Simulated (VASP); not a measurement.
The system is CoPdO2.

```
Co Pd O
1.0
     1.43169    0.82659    5.95777
    -1.43169    0.82659    5.95777
     0.00000   -1.65317    5.95777
Co Pd O
1 1 2
Direct
  0.50000 0.50000 0.50000
  0.00000 0.00000 0.00000
  0.88752 0.88752 0.88752
  0.11248 0.11248 0.11248
```

Base run:

* Program: VASP 6.6.1
* Functional: PBEsol
* Potentials or basis: VASP PAW PBE potentials, release 64 (Co, Pd, O)
* Cutoff: 520 eV
* k mesh: 12 × 12 × 12
* Occupations: fermi-dirac, width 0.08 eV
* Spin: collinear spin, ferromagnetic start
* Starting moments: [0.5, 0.0, 0.0, 0.0] μB
* Fixed moment: 0.5 μB

Its results: pressure -9.0 GPa; site moments Co +0.24; Pd +0.22; O +0.02 μB; largest force 0.247 eV/Å.

**Question.** The run is repeated on the same cell with these changes: fixed moment from 0.5 μB to 0.3 μB; moments at the start from [0.5, 0.0, 0.0, 0.0] to [0.3, 0.0, 0.0, 0.0]. What comes out?

**Answer.** Pressure -9.8 GPa; site moments Co +0.12; Pd +0.15; O +0.01 μB; largest force 0.239 eV/Å.

Caveats: the cell stands under tension; the PAW data sets were made with another functional, which shifts forces and pressure a little; the total moment is fixed, so each spin has its own Fermi level and the state may be an excited one; a cell with one magnetic atom can't hold antiferromagnetic order, which such compounds often take (at least some runs).

Time and hardware: of two timed runs behind this (PBEsol single point; inputs of 4 atoms), the shorter needed 23 min of wall time and the longer 67 min, on one MPI rank of Intel Xeon 8259CL or Intel Xeon Platinum 8488C (Sapphire Rapids). Launch command: `mpirun -np 1 vasp_std > vasp.out`. The hosts were shared with other jobs.
